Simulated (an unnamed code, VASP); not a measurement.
# GaPdC2N2 in VASP and in the unnamed code

Contents of INCAR:

```
ALGO = Normal ; EDIFF = 1E-6
ENCUT = 700 ; GGA = PE
GGA_COMPAT = False ; ISIF = 2
ISMEAR = 0 ; LASPH = True
LCHARG = True ; LELF = True
LREAL = False ; LVHAR = True
LWAVE = False ; NBANDS = 34
NELM = 120 ; PREC = Accurate
SIGMA = 0.1
```

Contents of KPOINTS:

```
k-points
0
Gamma
  6 6 2
```

POSCAR

```
GaPdC2N2
1.0
    3.6079754100      0.0000000000      0.0000000000
    1.6596093000      3.4699649600      0.0000000000
    0.9953937700      1.0257847000      9.0970843000
Ga Pd C N
1 1 2 2
Direct
    0.0000000000      0.0000000000      0.0000000000
    0.5000000000      0.5000000000      0.5000000000
    0.1860282600      0.8139717400      0.8139717400
    0.8139717400      0.1860282600      0.1860282600
    0.3008241800      0.6991758200      0.6991758200
    0.6991758200      0.3008241800      0.3008241800
```

Input for the unnamed code:

```yaml
crystal:
  lattice:
    - [3.60797541, 0.0, 0.0]
    - [1.6596093, 3.46996496, 0.0]
    - [0.99539377, 1.0257847, 9.0970843]
  atoms:
    - { symbol: Ga, position: [0.0, 0.0, 0.0] }
    - { symbol: Pd, position: [0.5, 0.5, 0.5] }
    - { symbol: C, position: [0.18602826, 0.81397174, 0.81397174] }
    - { symbol: C, position: [0.81397174, 0.18602826, 0.18602826] }
    - { symbol: "N", position: [0.30082418, 0.69917582, 0.69917582] }
    - { symbol: "N", position: [0.69917582, 0.30082418, 0.30082418] }
basis:
  ecutwfc: 420
kpoints:
  mp_grid: { grid: [6, 6, 2] }
hamiltonian:
  xc: pbe
scf:
  occupations: { method: gaussian, width: 0.1 }
  lower_state_search: "off"
output:
  forces: true
  stress: true
  eigenvalues: true
```

Alike in both runs: task single point; functional PBE; k mesh 6 × 6 × 2; occupations gaussian, width 0.1 eV; no spin polarisation.

```csv
,VASP,unnamed code
version,VASP 6.6.1,unnamed code
potentials or method,"VASP PAW PBE potentials, release 64 (Ga_d, Pd_sv_GW, C, N)","scalar-relativistic, plane waves, PAW"
plane-wave cutoff (eV),700,420
valence electrons in the cell,49,49
```

The unnamed code gave:

```
gap on the k mesh at the Fermi level (eV)                     : none
pressure (GPa)                                                : -4.3
traceless stress, the component that is largest in VASP (GPa) : -4.37
rms of the force components (eV/Å)                            : 0.657
```

**Question.** Which values does VASP return?

**Answer.** gap on the k mesh at the Fermi level (eV): none; pressure (GPa): -4.2; traceless stress, the component that is largest in VASP (GPa): -4.06; rms of the force components (eV/Å): 0.827.

Atom by atom the forces differ by 0.172 eV/Å (rms over components). A gap of «none» marks a metal or a gap that the smearing closes. With one functional, cell and mesh, what is left measures potentials, basis and numerics.

Noted on VASP's run: the standard files for N, O and F lose accuracy on very short bonds.

Cost of the runs:

- unnamed code: 18 s of wall time on 1 thread of an AMD EPYC 7571, started by `dft run input.yaml --threads 1 --pin off --max-ram 2560MiB --backend cpu --events-out ev --progress --plain --runs-dir out`.

Each run was timed once on a host shared with other jobs, which can slow it. A run may also have computed things that aren't shown. The unnamed code was a development build.
